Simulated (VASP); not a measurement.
# Cr (Cmcm) in VASP: further runs

Cr is run at these levels: PBE; tasks: single point.

All numbers are computed with VASP 6.6.1; they aren't measurements. Logs are shortened: lines on timing, memory, paths and dates and some standing lists are left out, and cuts for length are marked.

## (1) The cell of the first run

The structure is orthorhombic, space group Cmcm (No. 63). Conventional cell: a = 4.031 Å, b = 2.850 Å, c = 4.031 Å, α = 90.00°, β = 90.00°, γ = 90.00°. Within 3.2 Å of Cr (site symmetry m2m) lie 14 Cr at 2.39 to 2.85 Å.

## (2) Single point, PBE

INCAR

```
ALGO = Normal
EDIFF = 1E-6
ENCUT = 500
GGA = PE
GGA_COMPAT = F
ISIF = 2
ISMEAR = -1
LASPH = T
LCHARG = F
LREAL = F
LWAVE = F
NBANDS = 19
NELM = 120
PREC = Accurate
SIGMA = 0.1
```

KPOINTS

```
k-points
0
Gamma
  8 8 4
```

POSCAR

```
Cr
1.0
   -1.4250000000      1.4250000000      1.4250000000
    1.4250000000     -1.4250000000      1.4250000000
    2.8500000000      2.8500000000     -2.8500000000
Cr
2
Direct
   -0.0245614035     -0.0245614035     -0.2500000000
    0.0245614035      0.0245614035      0.2500000000
```

Potentials or basis: VASP PAW PBE potentials, release 64 (Cr_pv).

Run with:

```
cat potpaw_PBE.64/Cr_pv/POTCAR > POTCAR
mpirun -np 1 vasp_std > vasp.out
```

OUTCAR:

```text
EDIFF = 1E-6
   ENCUT = 500
   GGA = PE
   ISIF = 2
   ISMEAR = -1
   LASPH = T
   LREAL = F
   NELM = 120
   PREC = Accurate

 ion  position               nearest neighbor table
   1  0.975  0.975  0.750-   2 2.39   2 2.39   2 2.55   2 2.55   2 2.85   2 2.85   2 2.85   2 2.85

   2  0.025  0.025  0.250-   1 2.39   1 2.39   1 2.55   1 2.55   1 2.85   1 2.85   1 2.85   1 2.85

  LATTYP: Found a base centered orthorhombic cell.
 ALAT       =     2.8500000000
 B/A-ratio  =     1.4142135624
 C/A-ratio  =     1.4142135624

  Lattice vectors:

 A1 = (  -1.4250000000,   1.4250000000,   1.4250000000)
 A2 = (   1.4250000000,  -1.4250000000,   1.4250000000)
 A3 = (   2.8500000000,   2.8500000000,   0.0000000000)

Analysis of symmetry for initial positions (statically):
=====================================================================
 Subroutine PRICEL returns:
 Original cell was already a primitive cell.

 Routine SETGRP: Setting up the symmetry group for a
 base centered orthorhombic supercell.

 Subroutine GETGRP returns: Found  8 space group operations
 (whereof  4 operations were pure point group operations)
 out of a pool of  8 trial point group operations.

The static configuration has the point symmetry C_2h.
 The point group associated with its full space group is D_2h.

Analysis of symmetry for dynamics (positions and initial velocities):
=====================================================================
 Subroutine PRICEL returns:
 Original cell was already a primitive cell.

 Routine SETGRP: Setting up the symmetry group for a
 base centered orthorhombic supercell.

 Subroutine GETGRP returns: Found  8 space group operations
 (whereof  4 operations were pure point group operations)
 out of a pool of  8 trial point group operations.

The dynamic configuration has the point symmetry C_2h.
 The point group associated with its full space group is D_2h.

 Subroutine INISYM returns: Found  8 space group operations
 (whereof  4 operations are pure point group operations),
 and found     1 'primitive' translations

----------------------------------------------------------------------------------------

                                     Primitive cell

  volume of cell :      23.1491

  direct lattice vectors                    reciprocal lattice vectors
    -1.425000000  1.425000000  1.425000000     0.000000000  0.350877193  0.350877193
     1.425000000 -1.425000000  1.425000000     0.350877193  0.000000000  0.350877193
     2.850000000  2.850000000 -2.850000000     0.175438596  0.175438596  0.000000000

  length of vectors
     2.468172401  2.468172401  4.936344802     0.496215285  0.496215285  0.248107643

  position of ions in fractional coordinates (direct lattice)
     0.975438596  0.975438596  0.750000000
     0.024561404  0.024561404  0.250000000

  ion indices of the primitive-cell ions
   primitive index   ion index
                 1           1
                 2           2

----------------------------------------------------------------------------------------

 KPOINTS: k-points

Automatic generation of k-mesh.
 Grid dimensions read from file:
 generate k-points for:    8    8    4

 Generating k-lattice:

  Cartesian coordinates                     Fractional coordinates (reciprocal lattice)
     0.000000000  0.043859649  0.043859649     0.125000000  0.000000000  0.000000000
     0.043859649  0.000000000  0.043859649     0.000000000  0.125000000  0.000000000
     0.043859649  0.043859649  0.000000000     0.000000000  0.000000000  0.250000000

  Length of vectors
     0.062026911  0.062026911  0.062026911

  Shift w.r.t. Gamma in fractional coordinates (k-lattice)
     0.000000000  0.000000000  0.000000000

 Subroutine IBZKPT returns following result:
 ===========================================

 Found     55 irreducible k-points:

 Following reciprocal coordinates:
            Coordinates               Weight
  0.000000  0.000000  0.000000      1.000000
  0.125000  0.000000  0.000000      8.000000
  0.250000  0.000000  0.000000      8.000000
  0.375000  0.000000  0.000000      8.000000
  0.500000  0.000000  0.000000      2.000000
  0.125000  0.125000  0.000000      4.000000
[... 16 lines left out ...]
  0.125000  0.000000  0.250000      8.000000
  0.250000  0.000000  0.250000      4.000000
 [... further k-points ...]
   k-points           NKPTS =     55   k-points in BZ     NKDIM =     55   number of bands    NBANDS=     19
   number of dos      NEDOS =    301   number of ions     NIONS =      2
   total plane-waves  NPLWV =  11664
   dimension x,y,z NGX =    18 NGY =   18 NGZ =   36
   dimension x,y,z NGXF=    36 NGYF=   36 NGZF=   72
   ions per type =               2
   NGX,Y,Z   is equivalent  to a cutoff of  12.12, 12.12, 12.12 a.u.
   NGXF,Y,Z  is equivalent  to a cutoff of  24.25, 24.25, 24.25 a.u.
 SYSTEM =  unknown system
   PREC   = accura    normal or accurate (medium, high low for compatibility)
   ISTART =      0    job   : 0-new  1-cont  2-samecut
   ICHARG =      2    charge: 1-file 2-atom 10-const
   ISPIN  =      1    spin polarized calculation?
   LNONCOLLINEAR =      F non collinear calculations
   LSORBIT =      F    spin-orbit coupling
   LASPH  =      T    aspherical Exc in radial PAW
   ENCUT  =  500.0 eV  36.75 Ry    6.06 a.u.   4.50  4.50  9.00*2*pi/ulx,y,z
   NELM   =    120;   NELMIN=  2; NELMDL= -5     # of ELM steps
   EDIFF  = 0.1E-05   stopping-criterion for ELM
   LREAL  =      F    real-space projection
   EDIFFG = 0.1E-04   stopping-criterion for IOM
   NSW    =      0    number of steps for IOM
   IBRION =     -1    ionic relax: 0-MD 1-quasi-New 2-CG
   NFREE  =      0    steps in history (QN), initial steepest desc. (CG)
   ISIF   =      2    stress and relaxation
   ISYM   =      2    0-nonsym 1-usesym 2-fastsym
   POTIM  = 0.5000    time-step for ionic-motion
   TEBEG  =    0.0;   TEEND  =   0.0 temperature during run
   PSTRESS=    0.0 pullay stress
   NELECT =      24.0000    total number of electrons
   NUPDOWN=      -1.0000    fix difference up-down
   EMIN   =  10.00;   EMAX   =-10.00  energy-range for DOS
   EFERMI =   0.00;   METHOD = LEGACY
   ISMEAR =    -1;   SIGMA  =   0.10  broadening in eV -4-tet -1-fermi 0-gaus
   EFERMI_NEDOS =   21; number of points for ismear=-14 and -15
   IALGO  =     38    algorithm
   IMIX   =      4    mixing-type and parameters
     AMIX     =   0.40;   BMIX     =  1.00
     AMIX_MAG =   1.60;   BMIX_MAG =  1.00
  volume/ion in A,a.u.               =      11.57        78.11
  Fermi-wavevector in a.u.,A,eV,Ry     =   1.656916  3.131116 37.353017  2.745369
  Thomas-Fermi vector in A             =   2.744758
   LORBIT       =      0    0 simple, 1 ext, 2 COOP (PROOUT), +10 PAW based schemes
   GGA     = PE    functional components
   LHFCALC =     F    Hartree Fock is set to
   AEXX    =    0.0000 exact exchange contribution
   IVDW    =     0    specifies the selected vdW correction
   LEPSILON=     F    determine dielectric tensor
   LRPA    =     F    only Hartree local field effects (RPA)
 non-spin polarized calculation
  energy-cutoff  :      500.00
  volume of cell :       23.15
 maximum number of plane-waves:       609
   NGX =  9   NGY =  9   NGZ = 17

 number of electron      23.9999987 magnetization

 Free energy of the ion-electron system (eV)
  ---------------------------------------------------
  ext. energy  EPLUGINS =         0.00000000
  ---------------------------------------------------
  free energy    TOTEN  =       -19.01287500 eV

  energy without entropy =      -18.97012463  energy(sigma->0) =      -18.99149982

 E-fermi :  10.8127     XC(G=0): -13.6595

 val. band max:       10.7435210113   @ k =   0.0000   0.0000   0.2500
 cond. band min:      10.8565524992   @ k =  -0.2500   0.2500   0.2500
 fundamental gap:      0.1130314878
 Fermi energy:        10.8126678967

 k-point     1 :       0.0000    0.0000    0.0000
  band No.  band energies     occupation
      1     -32.7138      2.00000
      2     -32.0756      2.00000
      3     -31.7998      2.00000
      4     -31.7981      2.00000
      5     -31.7969      2.00000
      6     -31.7635      2.00000
[... 11 lines left out ...]
     18      13.6913      0.00000
     19      18.0447      0.00000

 k-point     2 :       0.1250    0.0000    0.0000
  band No.  band energies     occupation
      1     -32.6427      2.00000
      2     -32.1107      2.00000
      3     -31.9275      2.00000
      4     -31.8444      2.00000
      5     -31.8251      2.00000
      6     -31.7837      2.00000
[... 11 lines left out ...]
     18      14.7401      0.00000
     19      18.0437      0.00000

 k-point     3 :       0.2500    0.0000    0.0000
  band No.  band energies     occupation
      1     -32.5450      2.00000
      2     -32.2692      2.00000
      3     -32.1608      2.00000
      4     -31.9249      2.00000
      5     -31.8816      2.00000
      6     -31.7878      2.00000
[... 11 lines left out ...]
     18      15.4325      0.00000
     19      18.0429      0.00000

 k-point     4 :       0.3750    0.0000    0.0000
  band No.  band energies     occupation
      1     -32.6364      2.00000
      2     -32.5738      2.00000
      3     -32.1194      2.00000
      4     -32.0251      2.00000
      5     -31.8399      2.00000
      6     -31.7892      2.00000
[... 407 lines left out ...]
     18      13.1271      0.00000
     19      18.0425      0.00000

 k-point    23 :       0.1250    0.0000    0.2500
  band No.  band energies     occupation
      1     -32.4475      2.00000
      2     -32.1701      2.00000
      3     -31.9849      2.00000
      4     -31.8769      2.00000
      5     -31.8415      2.00000
      6     -31.8252      2.00000
[... 11 lines left out ...]
     18      13.1113      0.00000
     19      18.0444      0.00000

 k-point    24 :       0.2500    0.0000    0.2500
  band No.  band energies     occupation
      1     -32.4436      2.00000
      2     -32.4436      2.00000
      3     -32.0076      2.00000
      4     -32.0076      2.00000
      5     -31.8341      2.00000
      6     -31.8341      2.00000
[... 11 lines left out ...]
     18      13.1085      0.00000
     19      18.0437      0.00000

 [... further k-points ...]

------------------------ aborting loop because EDIFF is reached ----------------------------------------

  FORCE on cell =-STRESS in cart. coord.  units (eV):
  Direction    XX          YY          ZZ          XY          YZ          ZX
  --------------------------------------------------------------------------------------
  -------------------------------------------------------------------------------------
  Total       -0.0034217     -0.0034217      0.0485117      0.0076628      0.0000000      0.0000000
  in kB       -0.2368179     -0.2368179      3.3575489      0.5303508      0.0000000      0.0000000
  external PRESSURE =       0.9613044 kB  Pullay stress =       0.0000000 kB

 VOLUME and BASIS-vectors are now :
 -----------------------------------------------------------------------------
  energy-cutoff  :      500.00
  volume of cell :       23.15
      direct lattice vectors                 reciprocal lattice vectors
    -1.425000000  1.425000000  1.425000000     0.000000000  0.350877193  0.350877193
     1.425000000 -1.425000000  1.425000000     0.350877193  0.000000000  0.350877193
     2.850000000  2.850000000 -2.850000000     0.175438596  0.175438596  0.000000000

 POSITION                                       TOTAL-FORCE (eV/Angst)
 -----------------------------------------------------------------------------------
      2.13750      2.13750      0.64250         0.000000      0.000000      0.456377
      0.71250      0.71250     -0.64250        -0.000000     -0.000000     -0.456377
 -----------------------------------------------------------------------------------
    total drift:                                0.000000     -0.000000      0.000000

  FREE ENERGIE OF THE ION-ELECTRON SYSTEM (eV)
  ---------------------------------------------------
  free  energy   TOTEN  =       -19.0128750017 eV

  energy  without entropy=      -18.9701246304  energy(sigma->0) =      -18.99149982
```

Run time: 10 s. Hardware: 1 thread of Intel Xeon 6975P-C (Granite Rapids), shared host; peak memory 0.14 GiB.

What came out:

```
Free energy            : -19.0129 eV
Pressure               : 0.1 GPa
Largest force          : 0.456 eV/Å
Band gap on the k mesh : zero (bands 12 and 13 overlap by 1.62 eV)
```

Forces in eV/Å, atoms in the order of the input:
```
Cr   0.000  0.000  0.456
Cr   0.000  0.000 -0.456
```

Stress tensor (GPa, compression positive):
```
-0.02  0.05  0.00
 0.05 -0.02  0.00
 0.00  0.00  0.34
```

Caveat: the k points lie up to 0.39 Å⁻¹ apart, too coarse for converged energies and pressures of a metal; the run has no spin polarisation.

## (3) Single point, PBE

INCAR

```
SYSTEM = Cr
  PREC = Accurate
  ENCUT = 500
  EDIFF = 1E-6
  ISMEAR = -1
  SIGMA = 0.1
  LREAL = .False.
  LASPH = .True.
  NELM = 120
  ALGO = Normal
  ISIF = 2
  LWAVE = .False.
  LCHARG = .False.
  GGA = PE
  NBANDS = 19
  GGA_COMPAT = .False.
```

KPOINTS

```
Automatic mesh
0
Gamma
  8 8 4
  0 0 0
```

POSCAR is that of step 2.

Potentials or basis: VASP PAW PBE potentials, release 64 (Cr_pv).

Run with:

```
cat potpaw_PBE.64/Cr_pv/POTCAR > POTCAR
mpirun -np 1 vasp_std > vasp.out
```

OUTCAR:

```text
SYSTEM = Cr
   PREC = Accurate
   ENCUT = 500
   EDIFF = 1E-6
   ISMEAR = -1
   LREAL = .False.
   LASPH = .True.
   NELM = 120
   ISIF = 2
   GGA = PE

 ion  position               nearest neighbor table
   1  0.975  0.975  0.750-   2 2.39   2 2.39   2 2.55   2 2.55   2 2.85   2 2.85   2 2.85   2 2.85

   2  0.025  0.025  0.250-   1 2.39   1 2.39   1 2.55   1 2.55   1 2.85   1 2.85   1 2.85   1 2.85

  LATTYP: Found a base centered orthorhombic cell.
 ALAT       =     2.8500000000
[... 722 lines left out ...]

  FORCE on cell =-STRESS in cart. coord.  units (eV):
  Direction    XX          YY          ZZ          XY          YZ          ZX
  --------------------------------------------------------------------------------------
  -------------------------------------------------------------------------------------
  Total       -0.0034217     -0.0034217      0.0485117      0.0076628      0.0000000      0.0000000
  in kB       -0.2368179     -0.2368179      3.3575489      0.5303508      0.0000000      0.0000000
  external PRESSURE =       0.9613044 kB  Pullay stress =       0.0000000 kB

 VOLUME and BASIS-vectors are now :
 -----------------------------------------------------------------------------
  energy-cutoff  :      500.00
  volume of cell :       23.15
      direct lattice vectors                 reciprocal lattice vectors
    -1.425000000  1.425000000  1.425000000     0.000000000  0.350877193  0.350877193
     1.425000000 -1.425000000  1.425000000     0.350877193  0.000000000  0.350877193
     2.850000000  2.850000000 -2.850000000     0.175438596  0.175438596  0.000000000

 POSITION                                       TOTAL-FORCE (eV/Angst)
 -----------------------------------------------------------------------------------
      2.13750      2.13750      0.64250         0.000000      0.000000      0.456377
      0.71250      0.71250     -0.64250        -0.000000     -0.000000     -0.456377
 -----------------------------------------------------------------------------------
    total drift:                                0.000000     -0.000000      0.000000

  FREE ENERGIE OF THE ION-ELECTRON SYSTEM (eV)
  ---------------------------------------------------
  free  energy   TOTEN  =       -19.0128750017 eV

  energy  without entropy=      -18.9701246304  energy(sigma->0) =      -18.99149982
```

Run time: 12 s. Hardware: 1 thread of Intel Xeon 6975P-C (Granite Rapids), shared host; peak memory 0.14 GiB.

Results:

| Item | Value |
| --- | --- |
| Free energy | -19.0129 eV |
| Pressure | 0.1 GPa |
| Largest force | 0.456 eV/Å |
| Band gap on the k mesh | zero (bands 12 and 13 overlap by 1.62 eV) |

Forces in eV/Å, atoms in the order of the input:
```
Cr   0.000  0.000  0.456
Cr   0.000  0.000 -0.456
```

Caveat: the k points lie up to 0.39 Å⁻¹ apart, too coarse for converged energies and pressures of a metal; the run has no spin polarisation. Spin polarisation is off, so any magnetic state and its effect on volume and gap are missing.
